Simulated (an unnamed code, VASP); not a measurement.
Si3BTe2 in VASP and in the unnamed code

```xyz
6
Lattice="3.9879 0.0000 0.0000 0.0000 3.9879 0.0000 0.0000 0.0000 6.6336" Properties=species:S:1:pos:R:3 pbc="T T T"
Si    0.0000    0.0000    0.0000
Si    1.9939    0.0000    4.4818
Si    0.0000    1.9939    2.1518
B     1.9939    1.9939    0.0000
Te    1.9939    0.0000    1.7721
Te    0.0000    1.9939    4.8615
```

Change from the starting cell: species swapped into the Mn3CoAs2 type (P-4m2, No. 115).

Alike in both runs: task relaxation of cell and atoms; functional PBE; k mesh 4 × 4 × 4; occupations gaussian, width 0.1 eV; no spin polarisation.

|  | VASP | unnamed code |
| --- | --- | --- |
| version | VASP 6.6.1 | unnamed code |
| potentials or method | VASP PAW PBE potentials, release 64 (Si, B, Te), cutoff 600 eV | scalar-relativistic, plane waves, PAW |
| valence electrons in the cell | 27 | 47 |

```csv
,VASP,unnamed code,unnamed code less VASP
"gap on the k mesh at the Fermi level, each at its own relaxed structure (eV)",none,none,-
relaxed volume (Å³/atom),22.02,19.19,-2.828
relaxed length of the cell vector where the two differ most in proportion (Å),7.007,11.149,+4.1420
```

A gap of «none» marks a metal or a gap that the smearing closes. One of these differences is far larger than is usual between the two programs; its cause wasn't traced. VASP's potentials hold 27 valence electrons a cell and the unnamed code's 47, so a difference there can come from the potentials and not from the codes.

The k mesh is coarse, so the values compare programs but aren't converged. Spin-orbit coupling is off throughout. Noted on VASP's run: the volume moved by over 15 %.

Time and hardware:

|  | VASP | unnamed code |
| --- | --- | --- |
| wall time | not given | 89 s |
| run on | 1 core | 1 thread |
| processor | AMD EPYC 7R13 | Intel Xeon 6975P-C (Granite Rapids) |
| launch command | `mpirun -np 1 vasp_std > vasp.out` | `dft run input.yaml --threads 1 --pin off --max-ram 2560MiB --backend cpu --events-out ev --progress --plain --runs-dir out` |

Each run was timed once on a shared host, so it is rough. The unnamed code's time covers its whole relaxation, of 28 steps. The unnamed code was a development build.
